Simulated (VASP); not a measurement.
# Mo8H3C3S16 in VASP: settings compared

Mo8H3C3S16 is run at these levels: LDA, PBEsol; tasks: single point.

Everything below comes from runs of VASP 6.6.1. Logs are shortened: lines on timing, memory, paths and dates and some standing lists are left out, and cuts for length are marked.

## (1) The cell of the first run

The cell holds a slab with vacuum, 60 atoms: a = 12.640 Å, b = 12.640 Å, c = 18.630 Å, α = 90.00°, β = 90.00°, γ = 120.00°.

## (2) Single point, LDA

The input, INCAR:

```
PREC = Accurate
ENCUT = 520
EDIFF = 1E-6
ISMEAR = 0
SIGMA = 0.03
LREAL = Auto
LASPH = True
NELM = 120
ALGO = Normal
ISIF = 2
LWAVE = False
LCHARG = True
GGA = CA
LELF = True
LVHAR = True
NBANDS = 259
GGA_COMPAT = False
NELMDL = -8
```

The input, KPOINTS:

```
Automatic mesh
0
Gamma
  1 1 1
```

The input, POSCAR:

```
Mo8H3C3S16
1.0
   12.6400000000      0.0000000000      0.0000000000
   -6.3200000000     10.9465611038      0.0000000000
    0.0000000000      0.0000000000     18.6300000000
Mo S C H
16 32 6 6
Direct
    0.0009032500      0.0004405800      0.2182415400
    0.0009123500      0.2505074200      0.2182441600
    0.0008268100      0.5004111000      0.2184897000
    0.0008303100      0.7504638200      0.2184889000
    0.2509162300      0.0005718900      0.2183407800
    0.2509076600      0.2504738900      0.2179266000
    0.2509197900      0.5003941600      0.2183242000
    0.2508578900      0.7504565200      0.2184838100
    0.5007908400      0.0004377200      0.2182439300
    0.5008277000      0.2504710800      0.2179316400
    0.5008286100      0.5004066900      0.2179132600
    0.5007913800      0.7504075100      0.2182272800
    0.7508630600      0.0004625500      0.2183249000
    0.7508519200      0.2505009000      0.2182472400
    0.7507174900      0.5003873300      0.2183341200
    0.7508490500      0.7504005200      0.2182324000
    0.1676714900      0.0841660300      0.3021191600
    0.1674678000      0.0835581100      0.1342282000
    0.1676937300      0.3335740000      0.3021113000
    0.1674674700      0.3339407700      0.1342210800
    0.1676330100      0.5836632800      0.3023718000
    0.1674698300      0.5838062000      0.1345678300
    0.1676191700      0.8340051000      0.3023809400
    0.1674719100      0.8337255000      0.1345708600
    0.4177415300      0.0841611500      0.3021228700
    0.4173534000      0.0835641900      0.1342300100
    0.4175315900      0.3338036600      0.3012626100
    0.4175255200      0.3337768600      0.1338445700
    0.4177570800      0.5836458600      0.3020974800
    0.4173529700      0.5838456600      0.1342082000
    0.4176358000      0.8338365900      0.3022877800
    0.4173301500      0.8337021700      0.1344086500
    0.6674478800      0.0838391100      0.3022035700
    0.6675184200      0.0837856400      0.1343860400
    0.6671368100      0.3335572100      0.3021196700
    0.6677368800      0.3339428800      0.1342304500
    0.6671290600      0.5836302100      0.3021063500
    0.6677435900      0.5838357700      0.1342135500
    0.6674477500      0.8336590300      0.3021885900
    0.6675296700      0.8338106900      0.1343744700
    0.9176469700      0.0838400700      0.3022029500
    0.9175196000      0.0837834100      0.1343832000
    0.9174513200      0.3336353000      0.3022978600
    0.9175958500      0.3339329400      0.1344194800
    0.9172855500      0.5836646700      0.3023762200
    0.9175787000      0.5838093000      0.1345750100
    0.9174324400      0.8338491400      0.3022916200
    0.9175993000      0.8337029900      0.1344108400
    0.4807635700      0.2696364700      0.4675365500
    0.3531421400      0.2064875900      0.4675008200
    0.2899248100      0.2709011700      0.4674900400
    0.3543909600      0.3985187600      0.4674666700
    0.4820224900      0.4616715100      0.4675033600
    0.5452263700      0.3972662300      0.4675112500
    0.5299954100      0.2192590700      0.4668043000
    0.3027955500      0.1068681900      0.4667741800
    0.1903177200      0.2214944500      0.4667240100
    0.3052162000      0.4489543900      0.4667278300
    0.5322371300      0.5612847300      0.4667615400
    0.6448380000      0.4465743500      0.4668023800
```

Potentials or basis: VASP PAW LDA potentials, release 64 (Mo_sv, S, C, H).

The run is started by

```sh
cat potpaw_LDA.64/Mo_sv/POTCAR potpaw_LDA.64/S/POTCAR potpaw_LDA.64/C/POTCAR potpaw_LDA.64/H/POTCAR > POTCAR
mpirun -np 1 vasp_gam > vasp.out
```

OUTCAR:

```text
PREC = Accurate
   ENCUT = 520
   EDIFF = 1E-6
   ISMEAR = 0
   LREAL = Auto
   LASPH = True
   NELM = 120
   ISIF = 2
   GGA = CA
   NELMDL = -8

 ion  position               nearest neighbor table
   1  0.001  0.000  0.218-  48 2.40  42 2.40  18 2.40  17 2.40  41 2.40  47 2.40   4 3.16   5 3.16
                             6 3.16  16 3.16  13 3.16   2 3.16
   2  0.001  0.251  0.218-  44 2.40  42 2.40  19 2.40  20 2.40  41 2.40  43 2.40   3 3.16   7 3.16
                             6 3.16  13 3.16  14 3.16   1 3.16
   3  0.001  0.500  0.218-  43 2.40  46 2.40  22 2.40  44 2.40  45 2.40  21 2.40  14 3.16   2 3.16
                             8 3.16   4 3.16  15 3.16   7 3.16
   4  0.001  0.750  0.218-  47 2.40  24 2.40  46 2.40  48 2.40  23 2.40  45 2.40   1 3.16  16 3.16
                             8 3.16   3 3.16  15 3.16   5 3.16
   5  0.251  0.001  0.218-  25 2.40  24 2.40  17 2.40  26 2.40  18 2.40  23 2.40  10 3.16   6 3.16
                             9 3.16   1 3.16   8 3.16   4 3.16
   6  0.251  0.250  0.218-  27 2.40  18 2.40  20 2.40  19 2.40  17 2.40  28 2.40   5 3.16   7 3.16
                            10 3.16  11 3.16   2 3.16   1 3.16
   7  0.251  0.500  0.218-  29 2.40  22 2.40  19 2.40  30 2.40  20 2.40  21 2.40  11 3.16   6 3.16
                            12 3.16   2 3.16   8 3.16   3 3.16
   8  0.251  0.750  0.218-  31 2.40  22 2.40  24 2.40  32 2.40  21 2.40  23 2.40   9 3.16  12 3.16
                             4 3.16   3 3.16   5 3.16   7 3.16
   9  0.501  0.000  0.218-  32 2.40  34 2.40  26 2.40  25 2.40  33 2.40  31 2.40   5 3.16   8 3.16
[... 51 lines left out ...]
  53  0.482  0.462  0.468-  59 1.09  54 1.40  52 1.40
  54  0.545  0.397  0.468-  60 1.09  53 1.40  49 1.40
  55  0.530  0.219  0.467-  49 1.09
  56  0.303  0.107  0.467-  50 1.09
  57  0.190  0.221  0.467-  51 1.09
  58  0.305  0.449  0.467-  52 1.09
  59  0.532  0.561  0.467-  53 1.09
  60  0.645  0.447  0.467-  54 1.09

  LATTYP: Found a hexagonal cell.
 ALAT       =    12.6400000000
 C/A-ratio  =     1.4738924051

  Lattice vectors:

 A1 = (  12.6400000000,   0.0000000000,   0.0000000000)
 A2 = (  -6.3200000000,  10.9465611038,   0.0000000000)
 A3 = (   0.0000000000,   0.0000000000,  18.6300000000)

Analysis of symmetry for initial positions (statically):
=====================================================================
 Subroutine PRICEL returns:
 Original cell was already a primitive cell.

 Routine SETGRP: Setting up the symmetry group for a
 hexagonal supercell.

 Subroutine GETGRP returns: Found  1 space group operations
 (whereof  1 operations were pure point group operations)
 out of a pool of 24 trial point group operations.

The static configuration has the point symmetry C_1 .

Analysis of symmetry for dynamics (positions and initial velocities):
=====================================================================
 Subroutine PRICEL returns:
 Original cell was already a primitive cell.

 Routine SETGRP: Setting up the symmetry group for a
 hexagonal supercell.

 Subroutine GETGRP returns: Found  1 space group operations
 (whereof  1 operations were pure point group operations)
 out of a pool of 24 trial point group operations.

The dynamic configuration has the point symmetry C_1 .

 Subroutine INISYM returns: Found  1 space group operations
 (whereof  1 operations are pure point group operations),
 and found     1 'primitive' translations

----------------------------------------------------------------------------------------

                                     Primitive cell

  volume of cell :    2577.7312

  direct lattice vectors                    reciprocal lattice vectors
    12.640000000  0.000000000  0.000000000     0.079113924  0.045676445  0.000000000
    -6.320000000 10.946561104  0.000000000     0.000000000  0.091352891  0.000000000
     0.000000000  0.000000000 18.630000000     0.000000000  0.000000000  0.053676865

  length of vectors
    12.640000000 12.640000000 18.630000000     0.091352891  0.091352891  0.053676865

  position of ions in fractional coordinates (direct lattice)
     0.000903250  0.000440580  0.218241540
     0.000912350  0.250507420  0.218244160
     0.000826810  0.500411100  0.218489700
     0.000830310  0.750463820  0.218488900
     0.250916230  0.000571890  0.218340780
     0.250907660  0.250473890  0.217926600
[... 52 lines left out ...]
     0.532237130  0.561284730  0.466761540
     0.644838000  0.446574350  0.466802380

  ion indices of the primitive-cell ions
   primitive index   ion index
                 1           1
                 2           2
                 3           3
                 4           4
                 5           5
                 6           6
[... 52 lines left out ...]
                59          59
                60          60

----------------------------------------------------------------------------------------

 KPOINTS: Automatic mesh

Automatic generation of k-mesh.
 Grid dimensions read from file:
 generate k-points for:    1    1    1

 Generating k-lattice:

  Cartesian coordinates                     Fractional coordinates (reciprocal lattice)
     0.079113924  0.045676445  0.000000000     1.000000000  0.000000000  0.000000000
     0.000000000  0.091352891  0.000000000     0.000000000  1.000000000  0.000000000
     0.000000000  0.000000000  0.053676865     0.000000000  0.000000000  1.000000000

  Length of vectors
     0.091352891  0.091352891  0.053676865

  Shift w.r.t. Gamma in fractional coordinates (k-lattice)
     0.000000000  0.000000000  0.000000000

 Subroutine IBZKPT returns following result:
 ===========================================

 Found      1 irreducible k-points:

 Following reciprocal coordinates:
            Coordinates               Weight
  0.000000  0.000000  0.000000      1.000000
   k-points           NKPTS =      1   k-points in BZ     NKDIM =      1   number of bands    NBANDS=    259
   number of dos      NEDOS =    301   number of ions     NIONS =     60
   total plane-waves  NPLWV = ******
   dimension x,y,z NGX =    96 NGY =   96 NGZ =  140
   dimension x,y,z NGXF=   192 NGYF=  192 NGZF=  280
   ions per type =              16  32   6   6
   NGX,Y,Z   is equivalent  to a cutoff of  12.63, 12.63, 12.49 a.u.
   NGXF,Y,Z  is equivalent  to a cutoff of  25.25, 25.25, 24.99 a.u.
 SYSTEM =  unknown system
   PREC   = accura    normal or accurate (medium, high low for compatibility)
   ISTART =      0    job   : 0-new  1-cont  2-samecut
   ICHARG =      2    charge: 1-file 2-atom 10-const
   ISPIN  =      1    spin polarized calculation?
   LNONCOLLINEAR =      F non collinear calculations
   LSORBIT =      F    spin-orbit coupling
   LASPH  =      T    aspherical Exc in radial PAW
   ENCUT  =  520.0 eV  38.22 Ry    6.18 a.u.  23.50 23.50 34.64*2*pi/ulx,y,z
   NELM   =    120;   NELMIN=  2; NELMDL= -8     # of ELM steps
   EDIFF  = 0.1E-05   stopping-criterion for ELM
   LREAL  =      T    real-space projection
   EDIFFG = 0.1E-04   stopping-criterion for IOM
   NSW    =      0    number of steps for IOM
   IBRION =     -1    ionic relax: 0-MD 1-quasi-New 2-CG
   NFREE  =      0    steps in history (QN), initial steepest desc. (CG)
   ISIF   =      2    stress and relaxation
   ISYM   =      2    0-nonsym 1-usesym 2-fastsym
   POTIM  = 0.5000    time-step for ionic-motion
   TEBEG  =    0.0;   TEEND  =   0.0 temperature during run
   PSTRESS=    0.0 pullay stress
   NELECT =     446.0000    total number of electrons
   NUPDOWN=      -1.0000    fix difference up-down
   EMIN   =  10.00;   EMAX   =-10.00  energy-range for DOS
   EFERMI =   0.00;   METHOD = LEGACY
   ISMEAR =     0;   SIGMA  =   0.03  broadening in eV -4-tet -1-fermi 0-gaus
   EFERMI_NEDOS =   21; number of points for ismear=-14 and -15
   IALGO  =     38    algorithm
   IMIX   =      4    mixing-type and parameters
     AMIX     =   0.40;   BMIX     =  1.00
     AMIX_MAG =   1.60;   BMIX_MAG =  1.00
  volume/ion in A,a.u.               =      42.96       289.92
  Fermi-wavevector in a.u.,A,eV,Ry     =   0.912236  1.723876 11.322423  0.832175
  Thomas-Fermi vector in A             =   2.036608
   LORBIT       =      0    0 simple, 1 ext, 2 COOP (PROOUT), +10 PAW based schemes
   GGA     = CA    functional components
   LHFCALC =     F    Hartree Fock is set to
   AEXX    =    0.0000 exact exchange contribution
   IVDW    =     0    specifies the selected vdW correction
   LEPSILON=     F    determine dielectric tensor
   LRPA    =     F    only Hartree local field effects (RPA)
 non-spin polarized calculation
 Gauss-broadening in eV      SIGMA  =   0.03
  energy-cutoff  :      520.00
  volume of cell :     2577.73
 maximum number of plane-waves:     34712
 NGX is ok and might be reduce to    96
   NGX = 47   NGY = 47   NGZ = 69

 number of electron     446.0000011 magnetization

 Free energy of the ion-electron system (eV)
  ---------------------------------------------------
  ext. energy  EPLUGINS =         0.00000000
  ---------------------------------------------------
  free energy    TOTEN  =      -471.51761614 eV

  energy without entropy =     -471.51761614  energy(sigma->0) =     -471.51761614

 E-fermi :  -1.4497     XC(G=0):  -4.6193

 val. band max:       -1.6374633938   @ k =   0.0000   0.0000   0.0000
 cond. band min:       0.5569582747   @ k =   0.0000   0.0000   0.0000
 fundamental gap:      2.1944216685
 Fermi energy:        -1.4496984469

 k-point     1 :       0.0000    0.0000    0.0000
  band No.  band energies     occupation
      1     -62.0520      2.00000
      2     -62.0348      2.00000
      3     -62.0324      2.00000
      4     -62.0324      2.00000
      5     -62.0280      2.00000
      6     -62.0280      2.00000
[... 227 lines left out ...]
    234       0.6474      0.00000
    235       0.6475      0.00000
 [bands above 235 left out]

------------------------ aborting loop because EDIFF is reached ----------------------------------------

  FORCE on cell =-STRESS in cart. coord.  units (eV):
  Direction    XX          YY          ZZ          XY          YZ          ZX
  --------------------------------------------------------------------------------------
  -------------------------------------------------------------------------------------
  Total      -29.8688377    -29.8645068    -25.4719938     -0.0124214      0.0006411      0.0059798
  in kB      -18.5648426    -18.5621507    -15.8320039     -0.0077205      0.0003985      0.0037167
  external PRESSURE =     -17.6529991 kB  Pullay stress =       0.0000000 kB

 VOLUME and BASIS-vectors are now :
 -----------------------------------------------------------------------------
  energy-cutoff  :      520.00
  volume of cell :     2577.73
      direct lattice vectors                 reciprocal lattice vectors
    12.640000000  0.000000000  0.000000000     0.079113924  0.045676445  0.000000000
    -6.320000000 10.946561104  0.000000000     0.000000000  0.091352891  0.000000000
     0.000000000  0.000000000 18.630000000     0.000000000  0.000000000  0.053676865

 POSITION                                       TOTAL-FORCE (eV/Angst)
 -----------------------------------------------------------------------------------
      0.00863      0.00482      4.06584        -0.005855     -0.003822     -0.006132
     -1.57167      2.74219      4.06589        -0.006901     -0.003036     -0.006415
     -3.15215      5.47778      4.07046         0.002092      0.000665     -0.002312
     -4.73244      8.21500      4.07045         0.000350      0.000248     -0.002219
      3.16797      0.00626      4.06769        -0.000575     -0.008385     -0.010252
      1.58848      2.74183      4.05997        -0.006265     -0.002532     -0.019726
[... 52 lines left out ...]
      3.18016      6.14414      8.69577         0.005565      0.146049     -0.000980
      5.32840      4.88845      8.69653         0.128193      0.073707     -0.000775
 -----------------------------------------------------------------------------------
    total drift:                               -0.007781     -0.008744      0.050870

  FREE ENERGIE OF THE ION-ELECTRON SYSTEM (eV)
  ---------------------------------------------------
  free  energy   TOTEN  =      -471.5176161441 eV

  energy  without entropy=     -471.5176161441  energy(sigma->0) =     -471.51761614
```

Wall time 36 min (1 thread of Intel Xeon Platinum 8375C at 2.90GHz (Ice Lake), shared host); peak memory 1.6 GiB.

What came out:

```
Free energy            : -471.5176 eV
Largest force          : 0.605 eV/Å
Band gap on the k mesh : 2.19 eV
```

Forces on the atoms (eV/Å):
```
Mo  -0.006 -0.004 -0.006
Mo  -0.007 -0.003 -0.006
Mo   0.002  0.001 -0.002
Mo   0.000  0.000 -0.002
Mo  -0.001 -0.008 -0.010
Mo  -0.006 -0.003 -0.020
Mo  -0.007  0.004 -0.010
Mo   0.002  0.001 -0.002
Mo   0.006 -0.004 -0.006
Mo   0.007 -0.003 -0.020
Mo   0.001  0.009 -0.020
Mo   0.000  0.009 -0.007
Mo  -0.001 -0.001 -0.001
Mo   0.010 -0.002 -0.006
Mo   0.011  0.005 -0.010
Mo   0.003  0.009 -0.006
S    0.003  0.009 -0.455
S   -0.002 -0.001  0.491
S    0.009 -0.002 -0.454
S   -0.002  0.000  0.491
S   -0.005  0.002 -0.496
S   -0.002  0.000  0.492
S    0.000 -0.005 -0.496
S    0.000 -0.001  0.493
S   -0.002  0.009 -0.455
S    0.001 -0.002  0.491
S   -0.001 -0.001 -0.337
S   -0.001  0.000  0.488
S    0.007 -0.007 -0.453
S   -0.001  0.001  0.491
S    0.001  0.001 -0.495
S    0.000  0.000  0.493
S    0.004 -0.002 -0.496
S    0.001 -0.001  0.492
S   -0.010 -0.002 -0.454
S    0.001  0.000  0.491
S   -0.007 -0.007 -0.453
S    0.000  0.002  0.491
S    0.000  0.004 -0.495
S    0.000  0.001  0.492
S   -0.004 -0.002 -0.497
S   -0.001 -0.001  0.493
S   -0.001 -0.001 -0.495
S    0.000 -0.001  0.491
S    0.003  0.002 -0.495
S   -0.001  0.000  0.492
S   -0.001  0.000 -0.496
S   -0.001  0.000  0.492
C   -0.523  0.303 -0.034
C   -0.001  0.596 -0.034
C    0.529  0.293 -0.036
C    0.518 -0.301 -0.032
C   -0.007 -0.594 -0.034
C   -0.521 -0.306 -0.034
H    0.128 -0.071  0.000
H    0.002 -0.145  0.000
H   -0.130 -0.068 -0.001
H   -0.130  0.070 -0.001
H    0.006  0.146 -0.001
H    0.128  0.074 -0.001
```

Caveat: the k points lie up to 0.57 Å⁻¹ apart.

[end of part 1 of 2]
